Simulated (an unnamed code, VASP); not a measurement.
**CsCl: VASP beside the unnamed code**

The input INCAR:

```
SYSTEM = CsCl
ALGO     = Normal         ! electronic algorithm
EDIFF    = 1E-6           ! SCF threshold, eV
ENCUT    = 500            ! plane-wave cutoff, eV
GGA      = PS             ! functional
GGA_COMPAT= .FALSE.      
ISIF     = 2              ! what is computed and relaxed
ISMEAR   = -1             ! smearing method
LASPH    = .TRUE.         ! aspherical terms in the spheres
LCHARG   = .TRUE.         ! write CHGCAR
LELF     = .TRUE.         ! ELF
LREAL    = .FALSE.        ! projectors in reciprocal space
LVHAR    = .TRUE.       
LWAVE    = .FALSE.        ! write WAVECAR
NBANDS   = 15             ! bands
NELM     = 120            ! most SCF steps
PREC     = Accurate       ! precision mode
SIGMA    = 0.03           ! smearing width, eV
```

The input KPOINTS:

```
k-points
0
G
  6 6 6
  0 0 0
```

POSCAR

```
CsCl
1.0
    4.1230000000      0.0412300000      0.0412300000
    0.0412300000      4.1230000000      0.0412300000
    0.0412300000      0.0412300000      4.1230000000
Cs Cl
1 1
Direct
    0.0000000000      0.0000000000      0.0000000000
    0.5000000000      0.5000000000      0.5000000000
```

Input for the unnamed code:

```yaml
crystal:
  lattice:
    - [4.123, 0.04123, 0.04123]
    - [0.04123, 4.123, 0.04123]
    - [0.04123, 0.04123, 4.123]
  atoms:
    - { symbol: Cs, position: [0.0, 0.0, 0.0] }
    - { symbol: Cl, position: [0.5, 0.5, 0.5] }
kpoints:
  mp_grid: { grid: [6, 6, 6] }
  band_path:
    path:
      - [0.0, 0.0, 0.0]
      - [0.5, 0.5, 0.5]
      - [0.5193194925, 0.4806805075, 0.5]
      - [0.5, -0.4806805075, 0.4806805075]
      - [0.5, 0.0, 0.0]
      - [0.0, 0.0, 0.0]
      - [0.4903402537, -0.4903402537, 0.0]
      - [0.5096597463, 0.0, 0.4903402537]
      - [0.5, 0.0, 0.5]
    npoints: 5
scf:
  occupations: { method: fermi_dirac, width: 0.03 }
hamiltonian:
  xc: pbesol
  pseudopotentials: { kind: all_electron, lapw: { basis_error: 0.001 } }
output:
  forces: true
  stress: true
  eigenvalues: true
```

Change from the starting cell: equal xy, yz and zx shear strains of +2 %.

Alike in both runs: task single point; functional PBEsol; k mesh 6 × 6 × 6; occupations fermi-dirac, width 0.03 eV; no spin polarisation.

|  | VASP | unnamed code |
| --- | --- | --- |
| version | VASP 6.6.1 | unnamed code |
| potentials or method | VASP PAW PBE potentials, release 64 (Cs_sv, Cl), cutoff 500 eV | all-electron LAPW, scalar-relativistic |

```tsv
	VASP	unnamed code	unnamed code less VASP
gap on the k mesh at the Fermi level (eV)	5.04	5.05	+0.012
pressure (GPa)	-0.6	-0.6	-0.02
traceless stress, the component that is largest in VASP (GPa)	-0.11	-0.11	+0.005
```

VASP's potentials were made for PBE, not for PBEsol. The unnamed code ran all-electron here, and VASP with PAW potentials.

Neither program's run includes spin-orbit coupling.

How long it took:

|  | VASP | unnamed code |
| --- | --- | --- |
| wall time | not given | 8 s |
| run on | 1 core | 1 thread |
| processor | AMD EPYC 7R13 | Arm Neoverse V1 |
| launch command | `mpirun -np 1 vasp_std > vasp.out` | `dft run input.yaml --threads 1 --pin off --max-ram 3072MiB --backend cpu --events-out ev --progress --plain --runs-dir out` |

Each run was timed once on a host shared with other jobs, which can slow it. A time includes anything else that the run computed. The unnamed code was a development build. These times show the scale of the cost.
